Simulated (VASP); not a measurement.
Write the native input for VASP 6.6.1 that does the following.

```yaml
Task: single point
Functional: PBEsol
Potentials_or_basis: VASP PAW PBE potentials, release 64 (Al, N)
Cutoff: 520 eV
k_mesh: 6 × 6 × 6
Occupations: gaussian, width 0.05 eV
Spin: no spin polarisation
Dipole_correction: no
Further_INCAR_settings: ALGO = Normal; EDIFF = 1e-06; NBANDS = 26
```

The structure of AlN lies in POSCAR:

```
AlN
1.0
    4.3771405283      0.0000000000      0.0000000000
    0.0000000000     -4.3771405283      0.0000000000
    0.0000000000      0.0000000000     -4.3771405283
Al N
4 4
Direct
   -0.1017735824      0.0575718322     -0.1017735824
    0.5000000000      0.5000000000      0.0000000000
    0.5000000000      0.0000000000      0.5000000000
    0.0000000000      0.5000000000      0.5000000000
    0.7500000000      0.7500000000      0.7500000000
    0.2500000000      0.2500000000      0.7500000000
    0.2500000000      0.7500000000      0.2500000000
    0.7500000000      0.2500000000      0.2500000000
```

This cell differs from its parent crystal: atom 1 (Al) moved by -0.630 Å along [1 1 0] and -0.252 Å along [0 0 1].

These files were run (other wordings do the same):

INCAR

```
  PREC = Accurate
  ENCUT = 520
  EDIFF = 1E-6
  ISMEAR = 0
  SIGMA = 0.05
  LREAL = F
  LASPH = T
  NELM = 80
  ALGO = Normal
  ISIF = 2
  LWAVE = F
  LCHARG = F
  GGA = PS
  NBANDS = 26
```

KPOINTS

```
Automatic mesh
0
Gamma
  6 6 6
```

Potentials or basis: VASP PAW PBE potentials, release 64 (Al, N).

The run is started by

```sh
$ cat potpaw_PBE.64/Al/POTCAR potpaw_PBE.64/N/POTCAR > POTCAR
$ mpirun -np 1 vasp_std > vasp.out
```

It gave:

| Property | Result |
| --- | --- |
| Pressure | 7.9 GPa |
| Largest force | 9.009 eV/Å |
| Band gap on the k mesh | zero (bands 16 and 17 overlap by 0.19 eV) |

Caveat: the cell differs from its parent crystal (atom 1 (Al) moved by -0.630 Å along [1 1 0] and -0.252 Å along [0 0 1]); the stress differs along the axes, from 4 to 15 GPa; semilocal functionals underestimate gaps, and a narrow one can read as zero; the PAW data sets were made with another functional, which shifts forces and pressure a little.

It took 2.6 min on 1 thread of Intel(R) Xeon(R) Platinum 8375C CPU @ 2.90GHz (Ice Lake), on a shared host, peak memory 0.26 GiB.
